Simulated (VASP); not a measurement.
# Cr (Im-3m) in VASP: a series of runs, part 2 of 2

VASP 6.6.1. Earlier steps stand in the parts before.

## Step 5: Single point, PBE

Contents of INCAR:

```
SYSTEM = Cr
ALGO = Normal
EDIFF = 1E-6
ENCUT = 500
GGA = PE
GGA_COMPAT = .False.
ISIF = 2
ISMEAR = 0
LASPH = .True.
LCHARG = .True.
LELF = .True.
LREAL = .False.
LVHAR = .True.
LWAVE = .False.
NBANDS = 12
NELM = 120
PREC = Accurate
SIGMA = 0.2
```

Contents of KPOINTS:

```
k-points
0
Gamma
  15 15 15
  0 0 0
```

Contents of POSCAR:

```
Cr
1.0
   -1.4243177237      1.4243177237      1.4243177237
    1.4243177237     -1.4243177237      1.4243177237
    1.4243177237      1.4243177237     -1.4243177237
Cr
1
Direct
    0.0000000000      0.0000000000      0.0000000000
```

Potentials or basis: VASP PAW PBE potentials, release 64 (Cr_pv).

The run is started by

```sh
cat potpaw_PBE.64/Cr_pv/POTCAR > POTCAR
mpirun -np 1 vasp_std > vasp.out
```

OUTCAR:

```text
SYSTEM = Cr
   EDIFF = 1E-6
   ENCUT = 500
   GGA = PE
   ISIF = 2
   ISMEAR = 0
   LASPH = .True.
   LREAL = .False.
   NELM = 120
   PREC = Accurate

 ion  position               nearest neighbor table
   1  0.000  0.000  0.000-

  LATTYP: Found a body centered cubic cell.
 ALAT       =     2.8486354474

  Lattice vectors:

 A1 = (  -1.4243177237,   1.4243177237,   1.4243177237)
 A2 = (   1.4243177237,  -1.4243177237,   1.4243177237)
 A3 = (   1.4243177237,   1.4243177237,  -1.4243177237)

Analysis of symmetry for initial positions (statically):
=====================================================================
 Subroutine PRICEL returns:
 Original cell was already a primitive cell.

 Routine SETGRP: Setting up the symmetry group for a
 body centered cubic supercell.

 Subroutine GETGRP returns: Found 48 space group operations
 (whereof 48 operations were pure point group operations)
 out of a pool of 48 trial point group operations.

The static configuration has the point symmetry O_h .

Analysis of symmetry for dynamics (positions and initial velocities):
=====================================================================
 Subroutine PRICEL returns:
 Original cell was already a primitive cell.

 Routine SETGRP: Setting up the symmetry group for a
 body centered cubic supercell.

 Subroutine GETGRP returns: Found 48 space group operations
 (whereof 48 operations were pure point group operations)
 out of a pool of 48 trial point group operations.

The dynamic configuration has the point symmetry O_h .

 Subroutine INISYM returns: Found 48 space group operations
 (whereof 48 operations are pure point group operations),
 and found     1 'primitive' translations

----------------------------------------------------------------------------------------

                                     Primitive cell

  volume of cell :      11.5579

  direct lattice vectors                    reciprocal lattice vectors
    -1.424317724  1.424317724  1.424317724     0.000000000  0.351045270  0.351045270
     1.424317724 -1.424317724  1.424317724     0.351045270  0.000000000  0.351045270
     1.424317724  1.424317724 -1.424317724     0.351045270  0.351045270  0.000000000

  length of vectors
     2.466990664  2.466990664  2.466990664     0.496452982  0.496452982  0.496452982

  position of ions in fractional coordinates (direct lattice)
     0.000000000  0.000000000  0.000000000

  ion indices of the primitive-cell ions
   primitive index   ion index
                 1           1

----------------------------------------------------------------------------------------

 KPOINTS: k-points

Automatic generation of k-mesh.
 Grid dimensions read from file:
 generate k-points for:   15   15   15

 Generating k-lattice:

  Cartesian coordinates                     Fractional coordinates (reciprocal lattice)
     0.000000000  0.023403018  0.023403018     0.066666667  0.000000000  0.000000000
     0.023403018  0.000000000  0.023403018     0.000000000  0.066666667  0.000000000
     0.023403018  0.023403018  0.000000000     0.000000000  0.000000000  0.066666667

  Length of vectors
     0.033096865  0.033096865  0.033096865

  Shift w.r.t. Gamma in fractional coordinates (k-lattice)
     0.000000000  0.000000000  0.000000000

 Subroutine IBZKPT returns following result:
 ===========================================

 Found    120 irreducible k-points:

 Following reciprocal coordinates:
            Coordinates               Weight
  0.000000  0.000000  0.000000      1.000000
  0.066667  0.000000  0.000000     12.000000
  0.133333  0.000000  0.000000     12.000000
  0.200000  0.000000  0.000000     12.000000
  0.266667  0.000000  0.000000     12.000000
  0.333333  0.000000  0.000000     12.000000
[... 16 lines left out ...]
  0.333333  0.200000 -0.000000     48.000000
  0.400000  0.200000  0.000000     24.000000
 [... further k-points ...]
   k-points           NKPTS =    120   k-points in BZ     NKDIM =    120   number of bands    NBANDS=     12
   number of dos      NEDOS =    301   number of ions     NIONS =      1
   total plane-waves  NPLWV =   5832
   dimension x,y,z NGX =    18 NGY =   18 NGZ =   18
   dimension x,y,z NGXF=    36 NGYF=   36 NGZF=   36
   ions per type =               1
   NGX,Y,Z   is equivalent  to a cutoff of  12.13, 12.13, 12.13 a.u.
   NGXF,Y,Z  is equivalent  to a cutoff of  24.26, 24.26, 24.26 a.u.
 SYSTEM =  Cr
   PREC   = accura    normal or accurate (medium, high low for compatibility)
   ISTART =      0    job   : 0-new  1-cont  2-samecut
   ICHARG =      2    charge: 1-file 2-atom 10-const
   ISPIN  =      1    spin polarized calculation?
   LNONCOLLINEAR =      F non collinear calculations
   LSORBIT =      F    spin-orbit coupling
   LASPH  =      T    aspherical Exc in radial PAW
   ENCUT  =  500.0 eV  36.75 Ry    6.06 a.u.   4.50  4.50  4.50*2*pi/ulx,y,z
   NELM   =    120;   NELMIN=  2; NELMDL= -5     # of ELM steps
   EDIFF  = 0.1E-05   stopping-criterion for ELM
   LREAL  =      F    real-space projection
   EDIFFG = 0.1E-04   stopping-criterion for IOM
   NSW    =      0    number of steps for IOM
   IBRION =     -1    ionic relax: 0-MD 1-quasi-New 2-CG
   NFREE  =      0    steps in history (QN), initial steepest desc. (CG)
   ISIF   =      2    stress and relaxation
   ISYM   =      2    0-nonsym 1-usesym 2-fastsym
   POTIM  = 0.5000    time-step for ionic-motion
   TEBEG  =    0.0;   TEEND  =   0.0 temperature during run
   PSTRESS=    0.0 pullay stress
   NELECT =      12.0000    total number of electrons
   NUPDOWN=      -1.0000    fix difference up-down
   EMIN   =  10.00;   EMAX   =-10.00  energy-range for DOS
   EFERMI =   0.00;   METHOD = LEGACY
   ISMEAR =     0;   SIGMA  =   0.20  broadening in eV -4-tet -1-fermi 0-gaus
   EFERMI_NEDOS =   21; number of points for ismear=-14 and -15
   IALGO  =     38    algorithm
   IMIX   =      4    mixing-type and parameters
     AMIX     =   0.40;   BMIX     =  1.00
     AMIX_MAG =   1.60;   BMIX_MAG =  1.00
  volume/ion in A,a.u.               =      11.56        78.00
  Fermi-wavevector in a.u.,A,eV,Ry     =   1.657709  3.132616 37.388811  2.748000
  Thomas-Fermi vector in A             =   2.745415
   LORBIT       =      0    0 simple, 1 ext, 2 COOP (PROOUT), +10 PAW based schemes
   GGA     = PE    functional components
   LHFCALC =     F    Hartree Fock is set to
   AEXX    =    0.0000 exact exchange contribution
   IVDW    =     0    specifies the selected vdW correction
   LEPSILON=     F    determine dielectric tensor
   LRPA    =     F    only Hartree local field effects (RPA)
 non-spin polarized calculation
 Gauss-broadening in eV      SIGMA  =   0.20
  energy-cutoff  :      500.00
  volume of cell :       11.56
 maximum number of plane-waves:       321
 NGX is ok and might be reduce to    18
   NGX =  9   NGY =  9   NGZ =  9

 number of electron      11.9999993 magnetization

 Free energy of the ion-electron system (eV)
  ---------------------------------------------------
  ext. energy  EPLUGINS =         0.00000000
  ---------------------------------------------------
  free energy    TOTEN  =        -9.51932828 eV

  energy without entropy =       -9.50121434  energy(sigma->0) =       -9.51027131

 E-fermi :  10.9676     XC(G=0): -13.6690

 val. band max:       10.9521350007   @ k =  -0.3333   0.4000   0.2667
 cond. band min:      10.9763091528   @ k =   0.0667   0.0667   0.0667
 fundamental gap:      0.0241741521
 Fermi energy:        10.9675811384

 k-point     1 :       0.0000    0.0000    0.0000
  band No.  band energies     occupation
      1     -31.7529      2.00000
      2     -31.7529      2.00000
      3     -31.7529      2.00000
      4       3.1093      2.00000
      5      10.0612      2.00000
      6      10.0612      2.00000
      7      10.0612      2.00000
      8      12.1140      0.00000
      9      12.1140      0.00000
     10      18.0864      0.00000
     11      33.2606      0.00000
     12      33.2606      0.00000
[... 331 lines left out ...]
 k-point    24 :       0.4000    0.2000    0.0000
  band No.  band energies     occupation
      1     -32.5532      2.00000
      2     -32.1698      2.00000
      3     -31.8438      2.00000
      4       7.4277      2.00000
      5       8.6159      2.00000
      6       9.8446      2.00000
      7      12.0644      0.00000
      8      12.7064      0.00000
      9      16.6716      0.00000
     10      18.0794      0.00000
     11      20.8004      0.00000
     12      24.8644      0.00000

 [... further k-points ...]
[... 5 lines left out ...]
  --------------------------------------------------------------------------------------
  -------------------------------------------------------------------------------------
  Total       -0.0518882     -0.0518882     -0.0518882      0.0000000      0.0000000      0.0000000
  in kB       -7.1928098     -7.1928098     -7.1928098      0.0000000      0.0000000      0.0000000
  external PRESSURE =      -7.1928098 kB  Pullay stress =       0.0000000 kB

 VOLUME and BASIS-vectors are now :
 -----------------------------------------------------------------------------
  energy-cutoff  :      500.00
  volume of cell :       11.56
      direct lattice vectors                 reciprocal lattice vectors
    -1.424317724  1.424317724  1.424317724     0.000000000  0.351045270  0.351045270
     1.424317724 -1.424317724  1.424317724     0.351045270  0.000000000  0.351045270
     1.424317724  1.424317724 -1.424317724     0.351045270  0.351045270  0.000000000

 POSITION                                       TOTAL-FORCE (eV/Angst)
 -----------------------------------------------------------------------------------
      0.00000      0.00000      0.00000        -0.000000      0.000000      0.000000
 -----------------------------------------------------------------------------------
    total drift:                               -0.000000      0.000000      0.000000

  FREE ENERGIE OF THE ION-ELECTRON SYSTEM (eV)
  ---------------------------------------------------
  free  energy   TOTEN  =        -9.5193282778 eV

  energy  without entropy=       -9.5012143379  energy(sigma->0) =       -9.51027131
```

stdout:

```text
POSCAR found type information on POSCAR Cr
 POSCAR found :  1 types and       1 ions
 scaLAPACK will be used
 LDA part: xc-table for (Slater+PW92), standard interpolation
 POSCAR, INCAR and KPOINTS ok, starting setup
 FFT: planning ... GRIDC
 FFT: planning ... GRID_SOFT
 FFT: planning ... GRID
 WAVECAR not read
 entering main loop
```

Wall time 7.3 s (1 thread of Intel Xeon 6975P-C (Granite Rapids), shared host); peak memory 0.13 GiB.

What came out:

```yaml
Free_energy: -9.5193 eV
Pressure: -0.7 GPa
Band_gap_on_the_k_mesh: zero (band 6 reaches 13.28 eV, above the bottom of band 7 at 10.06 eV)
```

Levels at points of the mesh, in eV from the Fermi level:
| k point | band 4 | band 5 | band 6 | band 7 | band 8 | band 9 |
| --- | --- | --- | --- | --- | --- | --- |
| (0.00, 0.00, 0.00) | -7.86 | -0.91 | -0.91 | -0.91 | 1.15 | 1.15 |

Caveat: the run has no spin polarisation. Spin polarisation is off, so any magnetic state and its effect on volume and gap are missing.

## Step 6: Overview

| smearing | gap on the mesh (eV) | pressure (GPa) |
| --- | --- | --- |
| gaussian 0.01 eV | none | -0.9 |
| gaussian 0.03 eV | none | -1.0 |
| gaussian 0.1 eV | none | -0.9 |
| gaussian 0.2 eV | none | -0.7 |

Alike in all rows: task single point; level PBE; potentials or basis VASP PAW PBE potentials, release 64 (Cr_pv); no spin polarisation; cell as given; k mesh 15 × 15 × 15; cutoff (eV) 500.

Every run on the cell as given and a fine mesh finds a metal.

Caveats: the run has no spin polarisation.

Total energies depend on the potentials used, so only differences within one code and one set of settings carry meaning.
